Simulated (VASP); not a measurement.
CsOs2: single point with PBE

CsOs2:

```
CELL_PARAMETERS angstrom
0.00000 3.25157 3.25157
3.25157 0.00000 3.25157
3.25157 3.25157 0.00000
ATOMIC_POSITIONS crystal
Cs 0.00000 0.00000 0.00000
Os 0.25000 0.25000 0.25000
Os 0.50000 0.50000 0.50000
```

The cell was generated, and may not be a known phase.

```json
{
  "Program": "VASP 6.6.1",
  "Task": "single point",
  "Functional": "PBE",
  "Potentials or basis": "VASP PAW PBE potentials, release 64 (Cs_sv, Os)",
  "Cutoff": "600 eV",
  "k mesh": "4 × 4 × 4",
  "Occupations": "gaussian, width 0.1 eV",
  "Spin": "no spin polarisation"
}
```

| Property | Result |
| --- | --- |
| Pressure | 1.5 GPa |
| Band gap on the k mesh | zero (an odd number of electrons rules out a gap without spin polarisation) |

Levels at points of the mesh, in eV from the Fermi level:
| k point | band 9 | band 10 | band 11 | band 12 | band 13 | band 14 | band 15 | band 16 | band 17 | band 18 |
| --- | --- | --- | --- | --- | --- | --- | --- | --- | --- | --- |
| (0.00, 0.00, 0.00) | -2.61 | -2.61 | -0.80 | -0.80 | -0.80 | 0.34 | 0.34 | 4.99 | 4.99 | 4.99 |
| (0.50, 0.00, 0.00) | -2.24 | -2.24 | -1.13 | -0.64 | -0.64 | 0.04 | 0.04 | 1.48 | 3.19 | 3.19 |
| (0.50, 0.50, 0.00) | -1.97 | -1.94 | -1.83 | -0.71 | -0.04 | -0.04 | 1.00 | 2.01 | 4.46 | 4.89 |

It took 49 s on 1 thread of Intel Xeon 8481C, on a shared host, peak memory 0.23 GiB.

Caveat: the k points lie up to 0.42 Å⁻¹ apart, too coarse for converged energies and pressures of a metal; spin-orbit coupling is left out, which moves the levels of the heavy elements.
